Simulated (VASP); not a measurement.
# TaSeS (P3m1) in VASP: further runs

Runs on TaSeS. Level: LDA+U. Tasks: single point.

All numbers are computed with VASP 6.6.1; they aren't measurements. Logs are shortened: lines on timing, memory, paths and dates and some standing lists are left out, and cuts for length are marked.

## 1. The cell of the first run

Symmetry: P3m1, No. 156, trigonal system. The conventional cell has a = 3.433 Å, b = 3.433 Å, c = 6.400 Å, α = 90.00°, β = 90.00°, γ = 120.00°. Within 3.3 Å of S (site symmetry 3m) lie 3 Ta at 2.49 Å. Within 3.5 Å of Se (site symmetry 3m) lie 3 Ta at 2.62 Å and 6 Se at 3.43 Å. Within 3.3 Å of Ta (site symmetry 3m) lie 3 S at 2.49 Å and 3 Se at 2.62 Å.

## 2. Single point, LDA+U, collinear spin

INCAR reads:

```
SYSTEM = TaSeS
PREC = Accurate ; ENCUT = 500
EDIFF = 1E-6 ; ISMEAR = 0
SIGMA = 0.05 ; LREAL = .False.
LASPH = .True. ; NELM = 200
ALGO = Normal ; ISIF = 2
LWAVE = .False. ; LCHARG = .False.
ISPIN = 2 ; MAGMOM = 0 -0.02 0.65
LORBIT = 11 ; LMAXMIX = 4
LDAU = .True. ; LDAUTYPE = 1
LDAUL = -1 -1 2 ; LDAUU = 0 0 8
LDAUJ = 0 0 0.9 ; LDAUPRINT = 1
NBANDS = 22 ; GGA_COMPAT = .False.
```

KPOINTS reads:

```
Automatic mesh
0
Gamma
  6 6 3
  0 0 0
```

POSCAR reads:

```
TaSeS
1.0
    3.4333282300      0.0000000000      0.0000000000
   -1.7166641100      2.9733494600      0.0000000000
    0.0000000000      0.0000000000      6.3999508500
S Se Ta
1 1 1
Direct
    0.3333333333      0.6666666667      0.2454950000
    0.6666666667      0.3333333333      0.7439080000
    0.0000000000      0.0000000000      0.0105970000
```

Potentials or basis: VASP PAW LDA potentials, release 64 (S, Se, Ta_pv).

Command:

```sh
cat potpaw_LDA.64/S/POTCAR potpaw_LDA.64/Se/POTCAR potpaw_LDA.64/Ta_pv/POTCAR > POTCAR
mpirun -np 1 vasp_std > vasp.out
```

OUTCAR:

```text
SYSTEM = TaSeS
   PREC = Accurate
   ENCUT = 500
   EDIFF = 1E-6
   ISMEAR = 0
   LREAL = .False.
   LASPH = .True.
   NELM = 200
   ISIF = 2
   ISPIN = 2
   LORBIT = 11

 ion  position               nearest neighbor table
   1  0.333  0.667  0.245-   3 2.49   3 2.49   3 2.49
   2  0.667  0.333  0.744-   3 2.62   3 2.62   3 2.62
   3  0.000  0.000  0.011-   1 2.49   1 2.49   1 2.49   2 2.62   2 2.62   2 2.62

  LATTYP: Found a hexagonal cell.
 ALAT       =     3.4333282300
 C/A-ratio  =     1.8640661251

  Lattice vectors:

 A1 = (   3.4333282300,   0.0000000000,   0.0000000000)
 A2 = (  -1.7166641100,   2.9733494600,   0.0000000000)
 A3 = (   0.0000000000,   0.0000000000,   6.3999508500)

Analysis of symmetry for initial positions (statically):
=====================================================================
 Subroutine PRICEL returns:
 Original cell was already a primitive cell.

 Routine SETGRP: Setting up the symmetry group for a
 hexagonal supercell.

 Subroutine GETGRP returns: Found  6 space group operations
 (whereof  6 operations were pure point group operations)
 out of a pool of 24 trial point group operations.

The static configuration has the point symmetry C_3v.

Analysis of symmetry for dynamics (positions and initial velocities):
=====================================================================
 Subroutine PRICEL returns:
 Original cell was already a primitive cell.

 Routine SETGRP: Setting up the symmetry group for a
 hexagonal supercell.

 Subroutine GETGRP returns: Found  6 space group operations
 (whereof  6 operations were pure point group operations)
 out of a pool of 24 trial point group operations.

The dynamic configuration has the point symmetry C_3v.

Analysis of structural, dynamic, and magnetic symmetry:
=====================================================================
 Subroutine PRICEL returns:
 Original cell was already a primitive cell.

 Routine SETGRP: Setting up the symmetry group for a
 hexagonal supercell.

 Subroutine GETGRP returns: Found  6 space group operations
 (whereof  6 operations were pure point group operations)
 out of a pool of 24 trial point group operations.

The overall configuration has the point symmetry C_3v.

 Subroutine INISYM returns: Found  6 space group operations
 (whereof  6 operations are pure point group operations),
 and found     1 'primitive' translations

----------------------------------------------------------------------------------------

                                     Primitive cell

  volume of cell :      65.3338

  direct lattice vectors                    reciprocal lattice vectors
     3.433328230  0.000000000  0.000000000     0.291262569  0.168160522  0.000000000
    -1.716664110  2.973349460  0.000000000     0.000000000  0.336321046  0.000000000
     0.000000000  0.000000000  6.399950850     0.000000000  0.000000000  0.156251200

  length of vectors
     3.433328230  3.433328222  6.399950850     0.336321045  0.336321046  0.156251200

  position of ions in fractional coordinates (direct lattice)
     0.333333333  0.666666667  0.245495000
     0.666666667  0.333333333  0.743908000
     0.000000000  0.000000000  0.010597000

  ion indices of the primitive-cell ions
   primitive index   ion index
                 1           1
                 2           2
                 3           3

----------------------------------------------------------------------------------------

 KPOINTS: Automatic mesh

Automatic generation of k-mesh.
 Grid dimensions read from file:
 generate k-points for:    6    6    3

 Generating k-lattice:

  Cartesian coordinates                     Fractional coordinates (reciprocal lattice)
     0.048543761  0.028026754  0.000000000     0.166666667  0.000000000  0.000000000
     0.000000000  0.056053508  0.000000000     0.000000000  0.166666667  0.000000000
     0.000000000  0.000000000  0.052083733     0.000000000  0.000000000  0.333333333

  Length of vectors
     0.056053508  0.056053508  0.052083733

  Shift w.r.t. Gamma in fractional coordinates (k-lattice)
     0.000000000  0.000000000  0.000000000

 Subroutine IBZKPT returns following result:
 ===========================================

 Found     17 irreducible k-points:

 Following reciprocal coordinates:
            Coordinates               Weight
  0.000000  0.000000  0.000000      1.000000
  0.166667  0.000000  0.000000      6.000000
  0.333333 -0.000000  0.000000      6.000000
  0.500000  0.000000  0.000000      3.000000
  0.166667  0.166667  0.000000      6.000000
  0.333333  0.166667  0.000000     12.000000
[... 9 lines left out ...]
 -0.166667  0.500000  0.333333     12.000000
  0.333333  0.333333  0.333333      4.000000
   k-points           NKPTS =     17   k-points in BZ     NKDIM =     17   number of bands    NBANDS=     22
   number of dos      NEDOS =    301   number of ions     NIONS =      3
   total plane-waves  NPLWV =  37632
   dimension x,y,z NGX =    28 NGY =   28 NGZ =   48
   dimension x,y,z NGXF=    56 NGYF=   56 NGZF=   96
   ions per type =               1   1   1
   NGX,Y,Z   is equivalent  to a cutoff of  13.56, 13.56, 12.47 a.u.
   NGXF,Y,Z  is equivalent  to a cutoff of  27.12, 27.12, 24.94 a.u.
 SYSTEM =  TaSeS
   PREC   = accura    normal or accurate (medium, high low for compatibility)
   ISTART =      0    job   : 0-new  1-cont  2-samecut
   ICHARG =      2    charge: 1-file 2-atom 10-const
   ISPIN  =      2    spin polarized calculation?
   LNONCOLLINEAR =      F non collinear calculations
   LSORBIT =      F    spin-orbit coupling
   LASPH  =      T    aspherical Exc in radial PAW
   ENCUT  =  500.0 eV  36.75 Ry    6.06 a.u.   6.26  6.26 11.67*2*pi/ulx,y,z
   NELM   =    200;   NELMIN=  2; NELMDL= -5     # of ELM steps
   EDIFF  = 0.1E-05   stopping-criterion for ELM
   LREAL  =      F    real-space projection
   EDIFFG = 0.1E-04   stopping-criterion for IOM
   NSW    =      0    number of steps for IOM
   IBRION =     -1    ionic relax: 0-MD 1-quasi-New 2-CG
   NFREE  =      0    steps in history (QN), initial steepest desc. (CG)
   ISIF   =      2    stress and relaxation
   ISYM   =      2    0-nonsym 1-usesym 2-fastsym
   POTIM  = 0.5000    time-step for ionic-motion
   TEBEG  =    0.0;   TEEND  =   0.0 temperature during run
   PSTRESS=    0.0 pullay stress
   NELECT =      23.0000    total number of electrons
   NUPDOWN=      -1.0000    fix difference up-down
   EMIN   =  10.00;   EMAX   =-10.00  energy-range for DOS
   EFERMI =   0.00;   METHOD = LEGACY
   ISMEAR =     0;   SIGMA  =   0.05  broadening in eV -4-tet -1-fermi 0-gaus
   EFERMI_NEDOS =   21; number of points for ismear=-14 and -15
   IALGO  =     38    algorithm
   IMIX   =      4    mixing-type and parameters
     AMIX     =   0.40;   BMIX     =  1.00
     AMIX_MAG =   1.60;   BMIX_MAG =  1.00
  volume/ion in A,a.u.               =      21.78       146.96
  Fermi-wavevector in a.u.,A,eV,Ry     =   1.155948  2.184424 18.180306  1.336215
  Thomas-Fermi vector in A             =   2.292572
   LORBIT       =     11    0 simple, 1 ext, 2 COOP (PROOUT), +10 PAW based schemes
 LDA+U is selected, type is set to LDAUTYPE =  1
   angular momentum for each species LDAUL =    -1   -1    2
   U (eV)           for each species LDAUU =   0.0  0.0  8.0
   J (eV)           for each species LDAUJ =   0.0  0.0  0.9
   GGA     = CA    functional components
   LHFCALC =     F    Hartree Fock is set to
   AEXX    =    0.0000 exact exchange contribution
   IVDW    =     0    specifies the selected vdW correction
   LEPSILON=     F    determine dielectric tensor
   LRPA    =     F    only Hartree local field effects (RPA)
 spin polarized calculation
 Gauss-broadening in eV      SIGMA  =   0.05
  energy-cutoff  :      500.00
  volume of cell :       65.33
 maximum number of plane-waves:      1671
 NGX is ok and might be reduce to    28
   NGX = 13   NGY = 13   NGZ = 23

atom =   3  type =  3  l = 2

 onsite density matrix

spin component  1

  0.2136 -0.0000 -0.0000  0.0084  0.0000
 -0.0000  0.2832 -0.0000  0.0000  0.0084
 -0.0000 -0.0000  0.1982 -0.0000 -0.0000
  0.0084  0.0000 -0.0000  0.2832  0.0000
  0.0000  0.0084 -0.0000  0.0000  0.2136

spin component  2

  0.1544  0.0000 -0.0000 -0.0535  0.0000
  0.0000  0.2118  0.0000  0.0000 -0.0535
 -0.0000  0.0000  0.1099  0.0000 -0.0000
 -0.0535  0.0000  0.0000  0.2118 -0.0000
  0.0000 -0.0535 -0.0000 -0.0000  0.1544

 occupancies and eigenvectors

  o =  0.1099  v =  0.0000  0.0000  0.0000  0.0000  0.0000 -0.0000 -0.0000 -1.0000 -0.0000 -0.0000      0.0000  0.0000  0.0000  0.0000  0.0000  0.0000  0.0000  0.0000  0.0000  0.0000
  o =  0.1224  v =  0.0000  0.0000  0.0000  0.0000  0.0000 -0.2701  0.4872 -0.0000 -0.1616  0.8146      0.0000  0.0000  0.0000  0.0000  0.0000  0.0000  0.0000  0.0000  0.0000  0.0000
  o =  0.1224  v =  0.0000  0.0000  0.0000  0.0000  0.0000 -0.8146 -0.1616  0.0000 -0.4872 -0.2701      0.0000  0.0000  0.0000  0.0000  0.0000  0.0000  0.0000  0.0000  0.0000  0.0000
  o =  0.1982  v =  0.0000 -0.0000  1.0000 -0.0000  0.0000  0.0000  0.0000  0.0000  0.0000  0.0000      0.0000  0.0000  0.0000  0.0000  0.0000  0.0000  0.0000  0.0000  0.0000  0.0000
  o =  0.2126  v = -0.3125 -0.1125 -0.0000  0.0373  0.9425  0.0000  0.0000  0.0000  0.0000  0.0000      0.0000  0.0000  0.0000  0.0000  0.0000  0.0000  0.0000  0.0000  0.0000  0.0000
  o =  0.2126  v =  0.9425 -0.0373 -0.0000 -0.1125  0.3125  0.0000  0.0000  0.0000  0.0000  0.0000      0.0000  0.0000  0.0000  0.0000  0.0000  0.0000  0.0000  0.0000  0.0000  0.0000
  o =  0.2438  v =  0.0000  0.0000  0.0000  0.0000  0.0000  0.1616  0.8146  0.0000 -0.2701 -0.4872      0.0000  0.0000  0.0000  0.0000  0.0000  0.0000  0.0000  0.0000  0.0000  0.0000
  o =  0.2438  v =  0.0000  0.0000  0.0000  0.0000  0.0000 -0.4872  0.2701  0.0000  0.8146 -0.1616      0.0000  0.0000  0.0000  0.0000  0.0000  0.0000  0.0000  0.0000  0.0000  0.0000
  o =  0.2842  v =  0.0373 -0.9425  0.0000  0.3125 -0.1125  0.0000  0.0000  0.0000  0.0000  0.0000      0.0000  0.0000  0.0000  0.0000  0.0000  0.0000  0.0000  0.0000  0.0000  0.0000
  o =  0.2842  v = -0.1125 -0.3125  0.0000 -0.9425 -0.0373  0.0000  0.0000  0.0000  0.0000  0.0000      0.0000  0.0000  0.0000  0.0000  0.0000  0.0000  0.0000  0.0000  0.0000  0.0000

 number of electron      23.0000002 magnetization       0.4999983

 Free energy of the ion-electron system (eV)
  ---------------------------------------------------
  ext. energy  EPLUGINS =         0.00000000
  ---------------------------------------------------
  free energy    TOTEN  =       -18.43026372 eV

  energy without entropy =      -18.42956036  energy(sigma->0) =      -18.42991204

 E-fermi :   5.0611     XC(G=0): -10.3883

 val. band max:        5.0194805798   @ k =   0.1667   0.1667   0.0000
 cond. band min:       5.1549798978   @ k =   0.1667   0.1667   0.3333
 fundamental gap:      0.1354993180
 Fermi energy:         5.0610669965

 spin component 1

 k-point     1 :       0.0000    0.0000    0.0000
  band No.  band energies     occupation
      1     -31.9834      1.00000
      2     -31.9834      1.00000
      3     -31.9786      1.00000
      4     -10.0947      1.00000
      5      -8.5027      1.00000
      6      -1.9819      1.00000
[... 398 lines left out ...]
      5      -8.0082      1.00000
      6      -0.7386      1.00000
[... 14 lines left out ...]
     21      14.6952      0.00000
     22      15.0230      0.00000
 Fermi energy:         5.0610669965

 spin component 2

 k-point     1 :       0.0000    0.0000    0.0000
  band No.  band energies     occupation
      1     -31.7962      1.00000
      2     -31.7962      1.00000
      3     -31.7717      1.00000
      4     -10.0522      1.00000
      5      -8.4830      1.00000
      6      -1.8471      1.00000
[... 399 lines left out ...]
      6      -0.6209      1.00000
[... 14 lines left out ...]
     21      14.8859      0.00000
     22      15.1143      0.00000

------------------------ aborting loop because EDIFF is reached ----------------------------------------

  FORCE on cell =-STRESS in cart. coord.  units (eV):
  Direction    XX          YY          ZZ          XY          YZ          ZX
  --------------------------------------------------------------------------------------
  -------------------------------------------------------------------------------------
  Total        0.5991655      0.5991655     -0.9093885      0.0000000      0.0000000      0.0000000
  in kB       14.6933040     14.6933039    -22.3008855      0.0000000      0.0000000      0.0000000
  external PRESSURE =       2.3619075 kB  Pullay stress =       0.0000000 kB

 VOLUME and BASIS-vectors are now :
 -----------------------------------------------------------------------------
  energy-cutoff  :      500.00
  volume of cell :       65.33
      direct lattice vectors                 reciprocal lattice vectors
     3.433328230  0.000000000  0.000000000     0.291262569  0.168160522  0.000000000
    -1.716664110  2.973349460  0.000000000     0.000000000  0.336321046  0.000000000
     0.000000000  0.000000000  6.399950850     0.000000000  0.000000000  0.156251200

 POSITION                                       TOTAL-FORCE (eV/Angst)
 -----------------------------------------------------------------------------------
      0.00000      1.98223      1.57116        -0.000000     -0.000000      0.033071
      1.71666      0.99112      4.76097         0.000000      0.000000      0.108670
      0.00000      0.00000      0.06782         0.000000      0.000000     -0.141741
 -----------------------------------------------------------------------------------
    total drift:                                0.000000     -0.000000      0.000203

  FREE ENERGIE OF THE ION-ELECTRON SYSTEM (eV)
  ---------------------------------------------------
  free  energy   TOTEN  =       -18.4302637195 eV

  energy  without entropy=      -18.4295603610  energy(sigma->0) =      -18.42991204

 total charge

# of ion       s       p       d       tot
------------------------------------------
    1        1.347   2.390   0.000   3.738
    2        1.478   2.380   0.056   3.913
    3        0.329   6.216   1.996   8.541
--------------------------------------------------
tot          3.154  10.986   2.052  16.192

 magnetization (x)

# of ion       s       p       d       tot
------------------------------------------
    1       -0.000  -0.003   0.000  -0.003
    2       -0.000  -0.015   0.005  -0.010
    3        0.005   0.002   0.345   0.352
--------------------------------------------------
tot          0.005  -0.016   0.350   0.339
```

It took 90 s on 1 thread of Intel Xeon (Emerald Rapids), shared host; peak memory 0.19 GiB.

What came out:

| Property | Result |
| --- | --- |
| Free energy | -18.4303 eV |
| Pressure | 0.2 GPa |
| Largest force | 0.142 eV/Å |
| Net moment | 0.50 μB per cell |
| Site moments | S -0.00; Se -0.01; Ta +0.35 μB |
| Valence electrons inside the program's atomic spheres | S 3.74; Se 3.91; Ta 8.54 |

Forces on the atoms (eV/Å):
```
S    0.000  0.000  0.033
Se   0.000  0.000  0.109
Ta   0.000  0.000 -0.142
```

Levels at points of the mesh, in eV from the Fermi level:
Spin up:
```tsv
k point	band 8	band 9	band 10	band 11	band 12	band 13	band 14	band 15	band 16	band 17
(0.00, 0.00, 0.00)	-3.70	-1.93	-0.62	-0.62	-0.16	-0.16	-0.09	3.62	3.62	3.73
(0.50, 0.00, 0.00)	-4.43	-3.87	-3.64	-2.14	-1.20	2.29	2.78	3.27	4.33	4.55
```
Spin down:
```
           k point  band 7  band 8  band 9  band 10  band 11  band 12  band 13  band 14  band 15  band 16
(0.00, 0.00, 0.00)   -3.62   -3.62   -1.89    -0.60    -0.60     0.42     0.78     0.78     3.67     3.67
(0.50, 0.00, 0.00)   -5.00   -4.31   -3.71    -3.59    -2.10    -0.62     3.08     3.30     3.66     4.62
```

Eigenvalues of the final occupation matrices:
```
    site  spin  trace               eigenvalues
site 3 d     1   1.19  0.20 0.21 0.21 0.28 0.28
site 3 d     2   0.84  0.11 0.12 0.12 0.24 0.24
```

Caveat: a moment this small can come from the mesh or the smearing; spin-orbit coupling is left out, which moves the levels of the heavy elements.

## 3. Single point, LDA+U, collinear spin

INCAR reads:

```
ALGO = Normal
EDIFF = 1E-6
ENCUT = 500
GGA_COMPAT = F
ISIF = 2
ISMEAR = 0
ISPIN = 2
LASPH = T
LCHARG = F
LDAU = T
LDAUJ = 0 0 0.9
LDAUL = -1 -1 2
LDAUPRINT = 1
LDAUTYPE = 1
LDAUU = 0 0 8
LMAXMIX = 4
LORBIT = 11
LREAL = F
LWAVE = F
MAGMOM = 0 -0.02 0.66
NBANDS = 22
NELM = 200
PREC = Accurate
SIGMA = 0.05
```

KPOINTS reads:

```
k-points
0
Gamma
  6 6 3
```

POSCAR is that of step 2.

Potentials or basis: VASP PAW LDA potentials, release 64 (S, Se, Ta_pv).

Command:

```sh
cat potpaw_LDA.64/S/POTCAR potpaw_LDA.64/Se/POTCAR potpaw_LDA.64/Ta_pv/POTCAR > POTCAR
mpirun -np 1 vasp_std > vasp.out
```

Wall time 57 s (1 thread of Intel Xeon 8481C, shared host); peak memory 0.19 GiB.

The run converged. Its results:

- Free energy: -18.4303 eV
- Pressure: 0.2 GPa
- Largest force: 0.142 eV/Å
- Net moment: 0.50 μB per cell
- Site moments: S -0.00; Se -0.01; Ta +0.35 μB
- Valence electrons inside the program's atomic spheres: S 3.74; Se 3.91; Ta 8.54

Forces in eV/Å, atoms in the order of the input:
```
S    0.000  0.000  0.033
Se   0.000  0.000  0.109
Ta   0.000  0.000 -0.142
```

Stress tensor (GPa, compression positive):
```
 1.47  0.00  0.00
 0.00  1.47  0.00
 0.00  0.00 -2.23
```

Levels at points of the mesh, in eV from the Fermi level:
Spin up:
```csv
k point,band 9,band 10,band 11,band 12,band 13,band 14,band 15,band 16
"(0.00, 0.00, 0.00)",-1.93,-0.62,-0.62,-0.16,-0.16,-0.09,3.62,3.62
"(0.50, 0.00, 0.00)",-3.87,-3.64,-2.14,-1.20,2.29,2.78,3.27,4.33
```
Spin down:
```csv
k point,band 9,band 10,band 11,band 12,band 13,band 14
"(0.00, 0.00, 0.00)",-1.89,-0.60,-0.60,0.42,0.78,0.78
"(0.50, 0.00, 0.00)",-3.71,-3.59,-2.10,-0.62,3.08,3.30
```

Eigenvalues of the final occupation matrices:
```tsv
site	spin	trace	eigenvalues
site 3 d	1	1.19	0.20 0.21 0.21 0.28 0.28
site 3 d	2	0.84	0.11 0.12 0.12 0.24 0.24
```

Caveat: a moment this small can come from the mesh or the smearing; spin-orbit coupling is left out, which moves the levels of the heavy elements.
